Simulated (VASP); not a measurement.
Input of a VASP 6.6.1 run:

Contents of POSCAR:

```
MgAl35N36
1.0
    9.3892708692      0.0000000866      0.0000000000
   -4.6946355096      8.1313470524      0.0000000000
    0.0000000000      0.0000000000     10.0348065929
Al N Mg
35 36 1
Direct
    0.2222165726      0.1102956936      0.2488912479
    0.1087215950      0.2196671550      0.4999735167
    0.2219786593      0.1103591896      0.7497797646
    0.1104590036      0.2201428796      0.9991191741
    0.2198844018      0.4419668576      0.2476111584
    0.1106364647      0.5566998284      0.5008597372
    0.2188312020      0.4422006155      0.7507100598
    0.1106634624      0.5560140533      0.9989662926
    0.2224315161      0.7774893992      0.2493442053
    0.1113866469      0.8889031700      0.4993931691
    0.2223174949      0.7778779797      0.7498365742
    0.1114022395      0.8886246997      0.9997028635
    0.5564357357      0.1106968680      0.2486265755
    0.4426650689      0.2183650038      0.5011848166
    0.5563808162      0.1110796660      0.7498955453
    0.4435247696      0.2199712906      0.9986757222
    0.5570955029      0.4425639667      0.2458587602
    0.5574400902      0.4423273491      0.7510668275
    0.4444430477      0.5553349292      0.9992799656
    0.5575299244      0.7793996508      0.2477352591
    0.4435967158      0.8894237815      0.5004112149
    0.5578295050      0.7810452095      0.7508557881
    0.4440578264      0.8891291730      0.9991411133
    0.8891887613      0.1108939358      0.2491187085
    0.7782259500      0.2217676480      0.4996908634
    0.8889305511      0.1112119028      0.7497830264
    0.7781075126      0.2219330228      0.9996742003
    0.8890106920      0.4436400433      0.2486412400
    0.7816238522      0.5578666546      0.5010313583
    0.8889258275      0.4436685028      0.7499786850
    0.7795943547      0.5562460748      0.9989741521
    0.8898439778      0.7779667747      0.2490250845
    0.7803234450      0.8912725705      0.5001159296
    0.8897653241      0.7782193580      0.7498354359
    0.7795366525      0.8895215061      0.9991032678
    0.2220794045      0.1111634724      0.4400304609
    0.1110542439      0.2203506270      0.1888559723
    0.2218753490      0.1104950322      0.9397463195
    0.1111282804      0.2214282899      0.6904928949
    0.2048996973      0.4353516537      0.4362080432
    0.1114106558      0.5556788848      0.1892596466
    0.2216174274      0.4438877324      0.9419921223
    0.1113524386      0.5555075396      0.6908481768
    0.2222047409      0.7780085869      0.4403779271
    0.1118474435      0.8883034583      0.1901062776
    0.2223626546      0.7780297277      0.9400775444
    0.1116865864      0.8885639426      0.6897976196
    0.5559573197      0.1112993160      0.4394579909
    0.4442224327      0.2203186961      0.1888606197
    0.5559545880      0.1111461624      0.9400032467
    0.4446007290      0.2214002007      0.6908561538
    0.5655040306      0.4348970199      0.4352908069
    0.4447966889      0.5547400201      0.1920596033
    0.5558637301      0.4440627197      0.9423232959
    0.4449111031      0.5553631070      0.7049245137
    0.5645840537      0.7947457436      0.4365280604
    0.4444961662      0.8885131341      0.1894789698
    0.5560295082      0.7782806192      0.9422082183
    0.4448930419      0.8888608417      0.6906918512
    0.8886554694      0.1112789614      0.4394636330
    0.7783311224      0.2217076020      0.1900097933
    0.8887118908      0.1111689915      0.9397796063
    0.7781614002      0.2219595844      0.6898319494
    0.8889589422      0.4441626695      0.4394960237
    0.7797232143      0.5559151496      0.1892174144
    0.8888666413      0.4440893805      0.9399819800
    0.7786766673      0.5554350719      0.6908337730
    0.8892568628      0.7782118766      0.4400869992
    0.7794260377      0.8887165394      0.1891754405
    0.8894140719      0.7779145146      0.9399756291
    0.7788172144      0.8889727058      0.6906968576
    0.4437939264      0.5557139374      0.4951248844
```

The input INCAR.step1:

```
PREC = Accurate ; ENCUT = 520
ISMEAR = -1 ; SIGMA = 0.01
LREAL = Auto ; LASPH = T
NELM = 150 ; ISPIN = 2
MAGMOM = 0 0 0 0 0 0 0 0 0 0 0 0 0 0 0 0 0 0 0 0 0 0 0 0 0 0 0 0 0 0 0 0 0 0 0 0.02 0.02 0 0.01 0.18 0.03 0.06 0.01 0.01 0.01 0.01 0.01 0.09 0.03 0.01 0 0.31 0.03 0.06 0.31 0.19 0.03 0.06 0.01 0.04 0 0.01 0 0.1 0.03 0.01 0.01 0.01 0.02 0.01 0.01 0.02 ; NUPDOWN = 2.0
NBANDS = 190 ; NELECT = 286.0
GGA = PE ; ALGO = Normal
EDIFF = 1E-4 ; LWAVE = T
LCHARG = F ; LUSENCCL = F
```

Contents of INCAR.step2:

```
PREC = Accurate ; ENCUT = 520
EDIFF = 1E-7 ; ISMEAR = -1
SIGMA = 0.01 ; LREAL = Auto
LASPH = T ; NELM = 150
ALGO = Normal ; ISIF = 2
LWAVE = F ; LCHARG = F
ISPIN = 2 ; MAGMOM = 0 0 0 0 0 0 0 0 0 0 0 0 0 0 0 0 0 0 0 0 0 0 0 0 0 0 0 0 0 0 0 0 0 0 0 0.02 0.02 0 0.01 0.18 0.03 0.06 0.01 0.01 0.01 0.01 0.01 0.09 0.03 0.01 0 0.31 0.03 0.06 0.31 0.19 0.03 0.06 0.01 0.04 0 0.01 0 0.1 0.03 0.01 0.01 0.01 0.02 0.01 0.01 0.02
LORBIT = 11 ; NUPDOWN = 2.0
METAGGA = R2SCAN ; LMIXTAU = T
NBANDS = 190 ; NELECT = 286.0
ISTART = 1 ; LUSENCCL = F
```

Contents of KPOINTS:

```
Automatic mesh
0
Gamma
  1 1 1
  0.25 0.25 0.25
```

Potentials or basis: VASP PAW PBE potentials, release 64 (Al, N, Mg).

The run is started by

```console
$ cat potpaw_PBE.64/Al/POTCAR potpaw_PBE.64/N/POTCAR potpaw_PBE.64/Mg/POTCAR > POTCAR
$ cp INCAR.step1 INCAR
$ mpirun -np 1 vasp_std > vasp.out
$ cp INCAR.step2 INCAR
$ mpirun -np 1 vasp_std > vasp.out
```

Task: What does it give for the largest force?

Result: 0.225 eV/Å.

Forces on the atoms (eV/Å):
```
Al   0.066 -0.030  0.013
Al   0.142 -0.085  0.107
Al   0.020 -0.050  0.012
Al  -0.035  0.010 -0.021
Al  -0.017  0.082 -0.113
Al  -0.148  0.003 -0.019
Al  -0.142 -0.090  0.081
Al  -0.034  0.053  0.049
Al   0.031 -0.012 -0.042
Al  -0.036  0.026  0.021
Al   0.013  0.017  0.044
Al  -0.011 -0.005  0.004
Al  -0.017 -0.001  0.006
Al   0.021  0.010 -0.049
Al   0.025 -0.018  0.027
Al  -0.020  0.021  0.042
Al   0.033  0.003 -0.005
Al   0.203 -0.076  0.061
Al  -0.007  0.002  0.091
Al  -0.041  0.013 -0.099
Al  -0.094  0.137  0.048
Al   0.006  0.207  0.068
Al  -0.074  0.045  0.043
Al  -0.016 -0.020 -0.096
Al  -0.125  0.088  0.007
Al   0.011 -0.010  0.045
Al  -0.038  0.022  0.005
Al   0.051  0.014  0.015
Al   0.072 -0.060 -0.010
Al   0.015  0.001  0.010
Al   0.015  0.030  0.018
Al   0.057 -0.043  0.000
Al   0.156 -0.085  0.102
Al   0.074 -0.027  0.032
Al   0.030  0.008  0.020
N    0.002 -0.009  0.008
N   -0.047  0.032  0.054
N    0.044 -0.011 -0.007
N   -0.036  0.053 -0.050
N   -0.058  0.001  0.018
N   -0.016 -0.027  0.003
N    0.092  0.005 -0.078
N    0.012 -0.010 -0.033
N    0.086 -0.059 -0.010
N   -0.061  0.032  0.001
N    0.038 -0.050 -0.035
N   -0.055  0.023 -0.021
N    0.055 -0.048  0.012
N   -0.038  0.032  0.002
N    0.049 -0.041 -0.035
N   -0.049  0.053 -0.013
N   -0.007 -0.037  0.100
N   -0.038  0.020  0.047
N   -0.019 -0.006 -0.090
N   -0.008 -0.031  0.058
N   -0.016  0.039 -0.023
N   -0.008  0.003 -0.007
N    0.040 -0.096 -0.099
N   -0.010 -0.028 -0.035
N    0.016 -0.006 -0.029
N   -0.015  0.010  0.006
N    0.053 -0.022 -0.008
N   -0.017  0.008 -0.024
N    0.025 -0.017  0.020
N   -0.083  0.001 -0.033
N    0.029 -0.026 -0.022
N   -0.092  0.024 -0.014
N   -0.017  0.020  0.011
N   -0.065  0.040  0.015
N    0.014 -0.010 -0.021
N   -0.090  0.006 -0.065
Mg   0.101 -0.049 -0.119
```

Caveat: the k points lie up to 0.39 Å⁻¹ apart; the cell carries a net charge on a neutralising background, which shifts energy and pressure; the PAW data sets were made with another functional, which shifts forces and pressure a little; the total moment is fixed, so each spin has its own Fermi level and the state may be an excited one.

The r2SCAN single point behind this (72 atoms in its input) took 21 min of wall time on one NVIDIA H100 GPU, with one MPI rank of AMD EPYC 7R13 (Zen 3). The host and GPU were shared with other jobs.
